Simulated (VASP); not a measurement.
# ZrMo2C3 (Amm2) in VASP: single point with PBE

Aim: the single point of ZrMo2C3 with PBE.

Program: VASP 6.6.1. These are calculated values, not measurements. Logs are shortened: lines on timing, memory, paths and dates and some standing lists are left out, and cuts for length are marked.

## 1. The cell of the first run

The typed cell holds 6 atoms: a = 7.050 Å, b = 3.217 Å, c = 3.217 Å, α = 89.43°, β = 90.00°, γ = 90.00°.

The cell was generated, and may not be a known phase.

## 2. Single point, PBE

The input, INCAR:

```
PREC = Accurate ; ENCUT = 600
EDIFF = 1E-6 ; ISMEAR = 0
SIGMA = 0.2 ; LREAL = False
LASPH = True ; NELM = 120
ALGO = Normal ; ISIF = 2
LWAVE = False ; LCHARG = False
GGA = PE ; NBANDS = 35
GGA_COMPAT = False
```

The input, KPOINTS:

```
Automatic mesh
0
Gamma
  3 4 4
```

The input, POSCAR:

```
ZrMo2C3
1.0
    7.0495909533      0.0000000000      0.0000000000
    0.0000000000      2.2631495228      2.2857410349
    0.0000000000     -2.2631495228      2.2857410349
Zr Mo C
1 2 3
Direct
    0.0000000000      0.6524236855      0.6524236855
    0.2975907123      0.1523002675      0.1523002675
    0.7024092877      0.1523002675      0.1523002675
    0.5000000000      0.5000836670      0.5000836670
    0.0000000000      1.1524099112      1.1524099112
    0.5000000000     -0.1954069387     -0.1954069387
```

Potentials or basis: VASP PAW PBE potentials, release 64 (Zr_sv, Mo_sv, C).

Launch:

```
$ cat potpaw_PBE.64/Zr_sv/POTCAR potpaw_PBE.64/Mo_sv/POTCAR potpaw_PBE.64/C/POTCAR > POTCAR
$ mpirun -np 1 vasp_std > vasp.out
```

OUTCAR:

```text
PREC = Accurate
   ENCUT = 600
   EDIFF = 1E-6
   ISMEAR = 0
   LREAL = False
   LASPH = True
   NELM = 120
   ISIF = 2
   GGA = PE

 ion  position               nearest neighbor table
   1  0.000  0.652  0.652-   5 2.26   5 2.26   5 2.29   5 2.29   2 3.09   3 3.09   3 3.09   2 3.09
                             2 3.10   3 3.10   3 3.10   2 3.10
   2  0.298  0.152  0.152-   5 2.10   6 2.14   4 2.14   4 2.76   4 2.76   6 2.76   6 2.76   3 2.85
                             1 3.09   1 3.09   1 3.10   1 3.10
   3  0.702  0.152  0.152-   5 2.10   6 2.14   4 2.14   4 2.76   4 2.76   6 2.76   6 2.76   2 2.85
                             1 3.09   1 3.09   1 3.10   1 3.10
   4  0.500  0.500  0.500-   6 1.39   3 2.14   2 2.14   3 2.76   2 2.76   3 2.76   2 2.76
   5  0.000  0.152  0.152-   2 2.10   3 2.10   1 2.26   1 2.26   1 2.29   1 2.29
   6  0.500  0.805  0.805-   4 1.39   3 2.14   2 2.14   2 2.76   3 2.76   2 2.76   3 2.76

  LATTYP: Found a base centered orthorhombic cell.
 ALAT       =     4.5262990456
 B/A-ratio  =     1.0099823330
 C/A-ratio  =     1.5574735302

  Lattice vectors:

 A1 = (   0.0000000000,   2.2631495228,  -2.2857410349)
 A2 = (   0.0000000000,   2.2631495228,   2.2857410349)
 A3 = (   7.0495909533,   0.0000000000,   0.0000000000)

Analysis of symmetry for initial positions (statically):
=====================================================================
 Subroutine PRICEL returns:
 Original cell was already a primitive cell.

 Routine SETGRP: Setting up the symmetry group for a
 base centered orthorhombic supercell.

 Subroutine GETGRP returns: Found  4 space group operations
 (whereof  4 operations were pure point group operations)
 out of a pool of  8 trial point group operations.

The static configuration has the point symmetry C_2v.

Analysis of symmetry for dynamics (positions and initial velocities):
=====================================================================
 Subroutine PRICEL returns:
 Original cell was already a primitive cell.

 Routine SETGRP: Setting up the symmetry group for a
 base centered orthorhombic supercell.

 Subroutine GETGRP returns: Found  4 space group operations
 (whereof  4 operations were pure point group operations)
 out of a pool of  8 trial point group operations.

The dynamic configuration has the point symmetry C_2v.

 Subroutine INISYM returns: Found  4 space group operations
 (whereof  4 operations are pure point group operations),
 and found     1 'primitive' translations

----------------------------------------------------------------------------------------

                                     Primitive cell

  volume of cell :      72.9347

  direct lattice vectors                    reciprocal lattice vectors
     7.049590953  0.000000000  0.000000000     0.141852202  0.000000000  0.000000000
     0.000000000  2.263149523  2.285741035     0.000000000  0.220931050  0.218747440
     0.000000000 -2.263149523  2.285741035     0.000000000 -0.220931050  0.218747440

  length of vectors
     7.049590953  3.216591028  3.216591028     0.141852202  0.310903476  0.310903476

  position of ions in fractional coordinates (direct lattice)
     0.000000000  0.652423685  0.652423685
     0.297590712  0.152300268  0.152300268
     0.702409288  0.152300268  0.152300268
     0.500000000  0.500083667  0.500083667
     0.000000000  0.152409911  0.152409911
     0.500000000  0.804593061  0.804593061

  ion indices of the primitive-cell ions
   primitive index   ion index
                 1           1
                 2           2
                 3           3
                 4           4
                 5           5
                 6           6

----------------------------------------------------------------------------------------

 KPOINTS: Automatic mesh

Automatic generation of k-mesh.
 Grid dimensions read from file:
 generate k-points for:    3    4    4

 Generating k-lattice:

  Cartesian coordinates                     Fractional coordinates (reciprocal lattice)
     0.047284067  0.000000000  0.000000000     0.333333333  0.000000000  0.000000000
     0.000000000  0.055232762  0.054686860     0.000000000  0.250000000  0.000000000
     0.000000000 -0.055232762  0.054686860     0.000000000  0.000000000  0.250000000

  Length of vectors
     0.047284067  0.077725869  0.077725869

  Shift w.r.t. Gamma in fractional coordinates (k-lattice)
     0.000000000  0.000000000  0.000000000

 Subroutine IBZKPT returns following result:
 ===========================================

 Found     14 irreducible k-points:

 Following reciprocal coordinates:
            Coordinates               Weight
  0.000000  0.000000  0.000000      1.000000
  0.333333  0.000000  0.000000      2.000000
  0.000000  0.250000  0.000000      4.000000
  0.333333  0.250000  0.000000      8.000000
  0.000000  0.500000  0.000000      2.000000
  0.333333  0.500000  0.000000      4.000000
  0.000000  0.250000  0.250000      2.000000
  0.333333  0.250000  0.250000      4.000000
  0.000000  0.500000  0.250000      4.000000
  0.333333  0.500000  0.250000      8.000000
  0.000000 -0.250000  0.250000      2.000000
  0.333333 -0.250000  0.250000      4.000000
  0.000000  0.500000  0.500000      1.000000
  0.333333  0.500000  0.500000      2.000000
   k-points           NKPTS =     14   k-points in BZ     NKDIM =     14   number of bands    NBANDS=     35
   number of dos      NEDOS =    301   number of ions     NIONS =      6
   total plane-waves  NPLWV =  43904
   dimension x,y,z NGX =    56 NGY =   28 NGZ =   28
   dimension x,y,z NGXF=   112 NGYF=   56 NGZF=   56
   ions per type =               1   2   3
   NGX,Y,Z   is equivalent  to a cutoff of  13.21, 14.47, 14.47 a.u.
   NGXF,Y,Z  is equivalent  to a cutoff of  26.41, 28.94, 28.94 a.u.
 SYSTEM =  unknown system
   PREC   = accura    normal or accurate (medium, high low for compatibility)
   ISTART =      0    job   : 0-new  1-cont  2-samecut
   ICHARG =      2    charge: 1-file 2-atom 10-const
   ISPIN  =      1    spin polarized calculation?
   LNONCOLLINEAR =      F non collinear calculations
   LSORBIT =      F    spin-orbit coupling
   LASPH  =      T    aspherical Exc in radial PAW
   ENCUT  =  600.0 eV  44.10 Ry    6.64 a.u.  14.08  6.42  6.42*2*pi/ulx,y,z
   NELM   =    120;   NELMIN=  2; NELMDL= -5     # of ELM steps
   EDIFF  = 0.1E-05   stopping-criterion for ELM
   LREAL  =      F    real-space projection
   EDIFFG = 0.1E-04   stopping-criterion for IOM
   NSW    =      0    number of steps for IOM
   IBRION =     -1    ionic relax: 0-MD 1-quasi-New 2-CG
   NFREE  =      0    steps in history (QN), initial steepest desc. (CG)
   ISIF   =      2    stress and relaxation
   ISYM   =      2    0-nonsym 1-usesym 2-fastsym
   POTIM  = 0.5000    time-step for ionic-motion
   TEBEG  =    0.0;   TEEND  =   0.0 temperature during run
   PSTRESS=    0.0 pullay stress
   NELECT =      52.0000    total number of electrons
   NUPDOWN=      -1.0000    fix difference up-down
   EMIN   =  10.00;   EMAX   =-10.00  energy-range for DOS
   EFERMI =   0.00;   METHOD = LEGACY
   ISMEAR =     0;   SIGMA  =   0.20  broadening in eV -4-tet -1-fermi 0-gaus
   EFERMI_NEDOS =   21; number of points for ismear=-14 and -15
   IALGO  =     38    algorithm
   IMIX   =      4    mixing-type and parameters
     AMIX     =   0.40;   BMIX     =  1.00
     AMIX_MAG =   1.60;   BMIX_MAG =  1.00
  volume/ion in A,a.u.               =      12.16        82.03
  Fermi-wavevector in a.u.,A,eV,Ry     =   1.462507  2.763737 29.101855  2.138926
  Thomas-Fermi vector in A             =   2.578712
   LORBIT       =      0    0 simple, 1 ext, 2 COOP (PROOUT), +10 PAW based schemes
   GGA     = PE    functional components
   LHFCALC =     F    Hartree Fock is set to
   AEXX    =    0.0000 exact exchange contribution
   IVDW    =     0    specifies the selected vdW correction
   LEPSILON=     F    determine dielectric tensor
   LRPA    =     F    only Hartree local field effects (RPA)
 non-spin polarized calculation
 Gauss-broadening in eV      SIGMA  =   0.20
  energy-cutoff  :      600.00
  volume of cell :       72.93
 maximum number of plane-waves:      2451
   NGX = 29   NGY = 13   NGZ = 13

 number of electron      52.0000003 magnetization

 Free energy of the ion-electron system (eV)
  ---------------------------------------------------
  ext. energy  EPLUGINS =         0.00000000
  ---------------------------------------------------
  free energy    TOTEN  =       -56.17023413 eV

  energy without entropy =      -56.08644869  energy(sigma->0) =      -56.12834141

 E-fermi :  10.0966     XC(G=0): -12.5688

 val. band max:       10.0830388524   @ k =   0.3333   0.2500   0.2500
 cond. band min:      10.1748145508   @ k =   0.0000  -0.2500   0.2500
 fundamental gap:      0.0917756984
 Fermi energy:        10.0966052941

 k-point     1 :       0.0000    0.0000    0.0000
  band No.  band energies     occupation
      1     -50.7834      2.00000
      2     -50.7457      2.00000
      3     -38.0117      2.00000
      4     -25.2189      2.00000
      5     -24.8479      2.00000
      6     -24.7869      2.00000
[... 27 lines left out ...]
     34      13.0274      0.00000
     35      13.8622      0.00000

 k-point     2 :       0.3333    0.0000    0.0000
  band No.  band energies     occupation
      1     -50.7832      2.00000
      2     -50.7458      2.00000
      3     -38.0117      2.00000
      4     -25.2194      2.00000
      5     -24.8475      2.00000
      6     -24.7857      2.00000
[... 27 lines left out ...]
     34      12.8374      0.00000
     35      13.9098      0.00000
[... 416 lines left out ...]
     34      15.0912      0.00000
     35      16.1041      0.00000

 k-point    14 :       0.3333    0.5000    0.5000
  band No.  band energies     occupation
      1     -50.7523      2.00000
      2     -50.7158      2.00000
      3     -37.9064      2.00000
      4     -25.1556      2.00000
      5     -24.9704      2.00000
      6     -24.9267      2.00000
[... 27 lines left out ...]
     34      14.7373      0.00000
     35      15.5157      0.00000

------------------------ aborting loop because EDIFF is reached ----------------------------------------

  FORCE on cell =-STRESS in cart. coord.  units (eV):
  Direction    XX          YY          ZZ          XY          YZ          ZX
  --------------------------------------------------------------------------------------
  -------------------------------------------------------------------------------------
  Total        0.2802598     -0.0913136      0.0135846      0.0000000      0.0000000      0.0000000
  in kB        6.1565481     -2.0059110      0.2984166      0.0000000      0.0000000      0.0000000
  external PRESSURE =       1.4830179 kB  Pullay stress =       0.0000000 kB

 VOLUME and BASIS-vectors are now :
 -----------------------------------------------------------------------------
  energy-cutoff  :      600.00
  volume of cell :       72.93
      direct lattice vectors                 reciprocal lattice vectors
     7.049590953  0.000000000  0.000000000     0.141852202  0.000000000  0.000000000
     0.000000000  2.263149523  2.285741035     0.000000000  0.220931050  0.218747440
     0.000000000 -2.263149523  2.285741035     0.000000000 -0.220931050  0.218747440

 POSITION                                       TOTAL-FORCE (eV/Angst)
 -----------------------------------------------------------------------------------
      0.00000      0.00000      2.98254         0.000000      0.000000     -0.004178
      2.09789      0.00000      0.69624        -0.029235      0.000000      0.004655
      4.95170      0.00000      0.69624         0.029235      0.000000      0.004655
      3.52480      0.00000      2.28612         0.000000      0.000000     -0.049698
      0.00000      0.00000      0.69674         0.000000      0.000000     -0.000660
      3.52480      0.00000      3.67818         0.000000      0.000000      0.045225
 -----------------------------------------------------------------------------------
    total drift:                               -0.000000      0.000000     -0.000111

  FREE ENERGIE OF THE ION-ELECTRON SYSTEM (eV)
  ---------------------------------------------------
  free  energy   TOTEN  =       -56.1702341343 eV

  energy  without entropy=      -56.0864486875  energy(sigma->0) =      -56.12834141
```

Wall time 39 s (1 thread of Intel Xeon 8481C, shared host); peak memory 0.22 GiB.

Results:

```yaml
Free_energy: -56.1702 eV
Pressure: 0.1 GPa
Largest_force: 0.050 eV/Å
Band_gap_on_the_k_mesh: zero (bands 26 and 27 overlap by 2.18 eV)
```

Forces in eV/Å, atoms in the order of the input:
```
Zr   0.000  0.000 -0.004
Mo  -0.029  0.000  0.005
Mo   0.029  0.000  0.005
C    0.000  0.000 -0.050
C    0.000  0.000 -0.001
C    0.000  0.000  0.045
```

Caveat: the k points lie up to 0.49 Å⁻¹ apart, too coarse for converged energies and pressures of a metal.

The gap in the log of VASP goes by the Fermi energy; the results here count the filled bands.